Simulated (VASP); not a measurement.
Runs of VASP 6.6.1 on SbRu (CsCl type). The structure is that of space group Pm-3m (No. 221), or close to it. The cells are those of the table. 

```tsv
task	level	U	cell	smearing	gap on the mesh (eV)	pressure (GPa)
relaxation of cell and atoms	PBE	-	relaxed from a = 3.139 Å, 2 atoms	fermi-dirac 0.1 eV	none	0.0
single point	PBE	-	a = 3.186 Å, 2 atoms	fermi-dirac 0.1 eV	none	(a)
single point	PBE+U	Ru d U = 2.0 eV	a = 3.276 Å, 2 atoms	fermi-dirac 0.1 eV	none	-1.3
single point	PBE	-	a = 3.276 Å, 2 atoms	methfessel-paxton 0.001 eV	none	-0.4
```

Alike in all rows: potentials or basis VASP PAW PBE potentials, release 64 (Ru_pv, Sb); no spin polarisation; k mesh 12 × 12 × 12; cutoff (eV) 500.

Question: Estimate the missing entries.

Answer: (a) 16.0.

Caveats: spin-orbit coupling is left out, which moves the levels of the heavy elements; an odd number of electrons without spin polarisation forces a metal; a magnetic or distorted state may lie lower; the cell stands under pressure (at least some runs); U without spin polarisation on a metal has little footing (at least some runs); the U is typed as a test and isn't derived for this compound (at least some runs).

A k mesh can miss the band edges, and the runs leave out spin-orbit coupling on Ru, Sb.

A gap of «none» marks levels without a gap at the run's occupations.

Wall-clock times with 2 atoms in the input: PBE+U single point, 19 s; PBE single point (2 runs), 23 to 24 s each; PBE cell relaxation, 2.9 min. They ran on one MPI rank of Intel Xeon (Emerald Rapids) or Intel Xeon 8481C. Launch command: `mpirun -np 1 vasp_std > vasp.out`. The times give a sense of scale, and aren't a controlled comparison. The hosts were shared, so the times are rough.
